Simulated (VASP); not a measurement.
Ta:

```
Ta
1.0
     2.79227   -1.84548    0.00000
     2.79227    1.84548    0.00000
     0.00000    0.00000    7.52817
Ta
4
Direct
  0.85000 0.15000 0.11700
  0.65000 0.35000 0.61700
  0.15000 0.85000 0.88300
  0.35000 0.65000 0.38300
```

```yaml
Program: VASP 6.6.1
Task: relaxation of cell and atoms
Functional: PBE
Potentials_or_basis: VASP PAW PBE potentials, release 64 (Ta_pv)
Cutoff: 600 eV
k_mesh: 6 × 6 × 2
Occupations: gaussian, width 0.1 eV
Spin: no spin polarisation
```

At the start: pressure 20.4 GPa; volume 19.40 Å³/atom.

How do energy, volume and symmetry change on relaxing?

Over 28 steps the energy falls by 1606.3 meV/atom and the volume is 18.35 Å³/atom (-5.4 %); space group Cmce (No. 64, to 0.1 Å) before, Im-3m (No. 229, to 0.1 Å).

The path:
```csv
step,energy change (eV),largest force (eV/Å),pressure (GPa),volume (Å³)
1,0.0000,9.4540,20.39,77.59
2,-1.8331,1.3019,-11.08,101.72
3,-2.3503,1.5389,-13.67,99.16
4,-2.8585,1.6800,-15.69,96.59
5,-4.1916,1.7276,-15.70,87.61
6,-4.0493,1.3489,-8.33,82.72
7,-4.2456,1.5434,-13.94,85.99
8,-5.2986,2.6064,19.60,69.44
9,-5.4813,2.3523,8.14,73.27
10,-6.1246,0.5455,0.76,73.54
11,-6.1261,0.4974,0.39,73.52
12,-6.1275,0.5169,0.57,73.53
13,-6.2332,0.4680,-1.06,74.08
14,-6.3140,0.2048,-4.46,75.44
15,-6.3338,0.3122,-3.62,75.00
16,-6.3569,0.2246,2.81,72.46
17,-6.3624,0.2488,0.73,73.23
18,-6.3859,0.2125,0.66,73.13
19,-6.4043,0.1461,0.68,72.94
20,-6.4120,0.1069,-0.95,73.59
21,-6.4125,0.0937,-1.50,73.82
22,-6.4172,0.0747,-1.08,73.67
23,-6.4224,0.0386,-0.23,73.40
24,-6.4202,0.0494,1.55,72.84
25,-6.4234,0.0201,0.31,73.21
26,-6.4235,0.0168,0.42,73.18
27,-6.4246,0.0138,0.19,73.30
28,-6.4251,0.0213,-0.03,73.41
```

Final structure:
```yaml
crystal:
  lattice:
    - [2.35286, -1.67101, 0.00000]
    - [2.35286, 1.67101, 0.00000]
    - [0.00000, 0.00000, 9.33550]
  atoms:
    - { symbol: Ta, position: [0.74840, 0.25160, 0.12485] }
    - { symbol: Ta, position: [0.75160, 0.24840, 0.62485] }
    - { symbol: Ta, position: [0.25160, 0.74840, 0.87515] }
    - { symbol: Ta, position: [0.24840, 0.75160, 0.37515] }
```

Caveat: the k points lie up to 0.38 Å⁻¹ apart in the final cell, too coarse for converged energies and pressures of a metal; a cell axis changed by over 15 % at a fixed basis, so the end point is rough.

The PBE cell relaxation behind this (4 atoms in its input) took 13 min of wall time on one MPI rank of AMD EPYC 9R45 (Zen 5). Command: `mpirun -np 1 vasp_std > vasp.out`. The host was shared with other jobs, which can slow a run.
